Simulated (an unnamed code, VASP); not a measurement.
## One calculation of Si2Ni, two programs

```
Ni Si
1.0
     0.00000    2.70300    2.70300
     2.70300    0.00000    2.70300
     2.70300    2.70300    0.00000
Ni Si
1 2
Direct
  0.00000 0.00000 0.00000
  0.75000 0.75000 0.75000
  0.25000 0.25000 0.25000
```

Alike in both runs: task relaxation of cell and atoms; functional PBE; k mesh 9 × 9 × 9; occupations fermi-dirac, width 0.05 eV; collinear spin; Hubbard terms Ni d U = 5.0 eV.

```csv
,VASP,unnamed code
version,VASP 6.6.1,unnamed code
potentials or method,"VASP PAW PBE potentials, release 64 (Ni_sv_GW, Si)",unnamed-code PAW
plane-wave cutoff (eV),690,420
valence electrons in the cell,26,26
```

VASP gave:

| Property | Result |
| --- | --- |
| gap on the k mesh at the Fermi level, each at its own relaxed structure (eV) | none |
| net moment per atom (μB) | 0.00 |
| relaxed volume (Å³/atom) | 13.40 |
| relaxed length of the cell vector where the two differ most in proportion (Å) | 3.845 |

Which values does the unnamed code return?

gap on the k mesh at the Fermi level, each at its own relaxed structure (eV): none; net moment per atom (μB): 0.00; relaxed volume (Å³/atom): 13.47; relaxed length of the cell vector where the two differ most in proportion (Å): 3.852.

The programs project onto different local orbitals, so the same U acts differently, and such runs can settle in different states. A gap of «none» marks a metal or a gap that the smearing closes.

Noted on the unnamed code's run: the magnetic or orbital state may not be the lowest; the plane-wave basis is chosen anew once the cell has moved, so the energies of steps on either side of that aren't comparable.

Cost of the runs:

- unnamed code: 17 s of wall time on 2 threads of an Intel Xeon Platinum 8488C (Sapphire Rapids), started by `dft run input.yaml --threads 2 --pin off --max-ram 5632MiB --backend cpu --events-out ev --progress --plain --runs-dir out`.

Each run was timed once on a shared host, so it is rough. The unnamed code's time covers its whole relaxation, of 7 steps. The unnamed code was a development build.
